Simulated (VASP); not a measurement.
Here is a VASP 6.6.1 calculation.

File INCAR:

```
SYSTEM = Mg8HO8
ALGO = Normal
EDIFF = 1E-6
ENCUT = 520
GGA = PS
ISIF = 2
ISMEAR = 0
LASPH = .TRUE.
LCHARG = .FALSE.
LREAL = Auto
LWAVE = .FALSE.
NBANDS = 46
NELECT = 64.0
NELM = 80
PREC = Accurate
SIGMA = 0.05
```

The input KPOINTS:

```
k-points
0
G
  2 2 2
  0 0 0
```

POSCAR

```
Mg8HO8
1.0
    0.0000000000      4.4080000000      4.4080000000
    4.4080000000      0.0000000000      4.4080000000
    4.4080000000      4.4080000000      0.0000000000
Mg O H
8 8 1
Direct
    0.0005342559     -0.0100943739      0.0042087114
    0.0394208258     -0.0076320327      0.4973241833
    0.0226508621      0.4900952813     -0.0050680581
    0.0003914474      0.4992845962      0.4949840064
    0.5087476180     -0.0107074637     -0.0120357305
    0.4662607759     -0.0080944873      0.4969340971
    0.4872184664      0.4900281307     -0.0051000454
    0.5086260209      0.4831096869      0.4942290154
    0.2547260662      0.2403596869      0.2451328267
    0.2379537205      0.2495542196      0.7544618875
    0.2722327586      0.7302574864      0.2350934664
    0.2547247051      0.7401972550      0.7452737069
    0.7551828494      0.1899770871      0.2946200091
    0.7531222777      0.2494661978      0.7543963249
    0.7572109800      0.7303235027      0.2351805808
    0.7552110935      0.7896371370      0.6948810118
    0.7567493194      0.9883867967      0.4930873412
```

Potentials or basis: VASP PAW PBE potentials, release 64 (Mg, O, H).

Run with:

```sh
$ cat potpaw_PBE.64/Mg/POTCAR potpaw_PBE.64/O/POTCAR potpaw_PBE.64/H/POTCAR > POTCAR
$ mpirun -np 1 vasp_std > vasp.out
```

Q: Estimate the largest force.

A: 0.035 eV/Å.

Forces on the atoms (eV/Å):
```
Mg  -0.003 -0.010  0.006
Mg  -0.004  0.012  0.014
Mg  -0.006  0.018  0.012
Mg  -0.010  0.007 -0.008
Mg   0.011 -0.002  0.006
Mg  -0.003 -0.016 -0.010
Mg  -0.008 -0.011 -0.016
Mg   0.007  0.007 -0.002
O    0.003  0.002 -0.003
O    0.001  0.001  0.004
O   -0.002  0.002  0.001
O    0.002 -0.001  0.000
O   -0.001 -0.023  0.022
O    0.003 -0.003 -0.003
O    0.000 -0.002  0.000
O    0.000  0.023 -0.026
H    0.010 -0.004  0.003
```

Caveat: the k points lie up to 0.62 Å⁻¹ apart; the cell carries a net charge on a neutralising background, which shifts energy and pressure; the PAW data sets were made with another functional, which shifts forces and pressure a little.

Timing: the PBEsol single point behind this (17 atoms in its input) took 2.6 min of wall time on one MPI rank of AMD EPYC 7R43 (Zen 3). The host was shared with other jobs, which can slow a run.
